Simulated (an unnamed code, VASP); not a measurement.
## One calculation of GaN, two programs

Contents of INCAR:

```
SYSTEM = GaN
  ALGO = Normal
  EDIFF = 1E-7
  EDIFFG = -0.002
  ENCUT = 600
  IBRION = 2
  ISIF = 3
  ISMEAR = -1
  LASPH = .True.
  LCHARG = .False.
  LREAL = .False.
  LWAVE = .False.
  NELM = 80
  NSW = 100
  PREC = Accurate
  SIGMA = 0.05
```

The input KPOINTS:

```
k-points
0
Gamma
  18 18 18
  0 0 0
```

File POSCAR:

```
GaN
1.0
    0.0000000000      2.2535006075      2.2535006075
    2.2535006075      0.0000000000      2.2535006075
    2.2535006075      2.2535006075      0.0000000000
Ga N
1 1
Direct
    0.0000000000      0.0000000000      0.0000000000
    0.2500000000      0.2500000000      0.2500000000
```

Input for the unnamed code:

```yaml
crystal:
  lattice:
    - [0.0, 2.2535006075, 2.2535006075]
    - [2.2535006075, 0.0, 2.2535006075]
    - [2.2535006075, 2.2535006075, 0.0]
  atoms:
    - { symbol: Ga, position: [0.0, 0.0, 0.0] }
    - { symbol: "N", position: [0.25, 0.25, 0.25] }
kpoints:
  mp_grid: { grid: [18, 18, 18] }
scf:
  occupations: { method: fermi_dirac, width: 0.05 }
hamiltonian:
  xc: lda
  pseudopotentials: { kind: paw }
relax:
  f_tol: 0.002
  max_steps: 80
  cell: {}
output:
  forces: true
  stress: true
```

Alike in both runs: task relaxation of cell and atoms; functional LDA; k mesh 18 × 18 × 18; occupations fermi-dirac, width 0.05 eV; no spin polarisation.

|  | VASP | unnamed code |
| --- | --- | --- |
| version | VASP 6.6.1 | unnamed code |
| potentials or method | VASP PAW LDA potentials, release 64 (Ga_d, N) | PAW with the unnamed code's default frozen-core files, scalar-relativistic |
| plane-wave cutoff (eV) | 600 | 420 |
| valence electrons in the cell | 18 | 18 |

VASP gave:

```
relaxed volume (Å³/atom)                                                      : 11.11
relaxed length of the cell vector where the two differ most in proportion (Å) : 3.156
```

Task: What did the unnamed code give for the same quantities?

Result: Relaxed volume (Å³/atom): 11.06; relaxed length of the cell vector where the two differ most in proportion (Å): 3.150.

LDA's correlation is that of Perdew and Zunger in VASP and of Perdew and Wang (1992) in the unnamed code.

Cost of the runs:

- unnamed code: 62 s of wall time on 1 thread of an Intel Xeon Platinum 8488C (Sapphire Rapids), started by `dft run input.yaml --threads 1 --pin off --max-ram 3072MiB --backend cpu --events-out ev --progress --plain --runs-dir out`.

Each run was timed once on a host shared with other jobs, which can slow it. The unnamed code's time covers its whole relaxation, of 7 steps. The unnamed code was a development build. These times show the scale of the cost.
